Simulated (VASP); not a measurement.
Set up this calculation in VASP 6.6.1, as the native input.

- Task: single point
- Functional: PBE
- Potentials or basis: VASP PAW PBE potentials, release 64 (W_sv, F)
- Cutoff: 520 eV
- k mesh: 6 × 6 × 6
- Occupations: gaussian, width 0.1 eV
- Spin: no spin polarisation
- Dipole correction: no
- Further INCAR settings: ALGO = Normal; EDIFF = 1e-07; NBANDS = 67

The structure of W3F2 lies in POSCAR:

```
W3F2
1.0
    2.8175504798      1.6267135279      5.1283649864
   -2.8175504798      1.6267135279      5.1283649864
    0.0000000000     -3.2534270560      5.1283649864
W F
6 4
Direct
    0.0562500000      0.4437500000      0.7500000000
    0.7500000000      0.0562500000      0.4437500000
    0.4437500000      0.7500000000      0.0562500000
    0.9437500000      0.5562500000      0.2500000000
    0.2500000000      0.9437500000      0.5562500000
    0.5562500000      0.2500000000      0.9437500000
    0.8521800000      0.8521800000      0.8521800000
    0.6478200000      0.6478200000      0.6478200000
    0.1478200000      0.1478200000      0.1478200000
    0.3521800000      0.3521800000      0.3521800000
```

These files were run (other wordings do the same):

INCAR

```
PREC = Accurate ; ENCUT = 520
EDIFF = 1E-7 ; ISMEAR = 0
SIGMA = 0.1 ; LREAL = F
LASPH = T ; NELM = 60
ALGO = Normal ; ISIF = 2
LWAVE = F ; LCHARG = F
GGA = PE ; NBANDS = 67
```

KPOINTS

```
Automatic mesh
0
Gamma
  6 6 6
```

Potentials or basis: VASP PAW PBE potentials, release 64 (W_sv, F).

Run with:

```sh
$ cat potpaw_PBE.64/W_sv/POTCAR potpaw_PBE.64/F/POTCAR > POTCAR
$ mpirun -np 1 vasp_std > vasp.out
```

It gave:

```
Pressure               : 1.3 GPa
Largest force          : 2.520 eV/Å
Band gap on the k mesh : zero (bands 56 and 57 overlap by 0.57 eV)
```

Caveat: the stress differs along the axes, from -3 to 3 GPa; spin-orbit coupling is left out, which moves the levels of the heavy elements; forces of over 1 eV/Å act on the atoms, so gaps and moduli don't describe the material at rest.

It took 4.3 min on 1 thread of Intel(R) Xeon(R) Platinum 8488C (Sapphire Rapids) (shared host), peak memory 0.44 GiB.
